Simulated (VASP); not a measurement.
Crystal: HfHCl3.

```xyz
5
Lattice="4.7892 0.0000 0.0000 0.0000 4.7892 0.0000 0.0000 0.0000 4.7892" Properties=species:S:1:pos:R:3 pbc="T T T"
Hf    2.3946    2.3946    2.3946
H     0.0000    0.0000    0.0000
Cl    0.0000    2.3946    2.3946
Cl    2.3946    2.3946    0.0000
Cl    2.3946    0.0000    2.3946
```

The cell was generated, and may not be a known phase.

```yaml
Program: VASP 6.6.1
Task: relaxation of cell and atoms
Functional: PBE
Potentials_or_basis: VASP PAW PBE potentials, release 64 (Hf_pv, H, Cl)
Cutoff: 500 eV
k_mesh: 3 × 3 × 3
Occupations: gaussian, width 0.15 eV
Spin: no spin polarisation
```

At the start: pressure 5.8 GPa; volume 21.97 Å³/atom.

Task: How do energy, volume and symmetry change on relaxing?

Result: Over 3 steps the energy falls by 31.6 meV/atom and the volume is 23.84 Å³/atom (+8.5 %); space group Pm-3m (No. 221, to 0.1 Å) before and after.

The path:
```tsv
step	energy change (eV)	largest force (eV/Å)	pressure (GPa)	volume (Å³)
1	0.0000	0.0000	5.82	109.85
2	-0.1373	0.0000	-1.71	123.04
3	-0.1582	0.0000	0.02	119.22
```

Final structure:
```
Hf H Cl
1.0
     4.92165    0.00000    0.00000
     0.00000    4.92165    0.00000
     0.00000    0.00000    4.92165
Hf H Cl
1 1 3
Direct
  0.50000 0.50000 0.50000
  0.00000 0.00000 0.00000
  0.00000 0.50000 0.50000
  0.50000 0.50000 0.00000
  0.50000 0.00000 0.50000
```

Caveat: the k points lie up to 0.43 Å⁻¹ apart in the final cell.

Time and hardware: the PBE cell relaxation behind this (5 atoms in its input) needed 46 s (wall time) on one MPI rank of Intel Xeon (Emerald Rapids). The command was `mpirun -np 1 vasp_std > vasp.out`. The host was shared with other jobs.
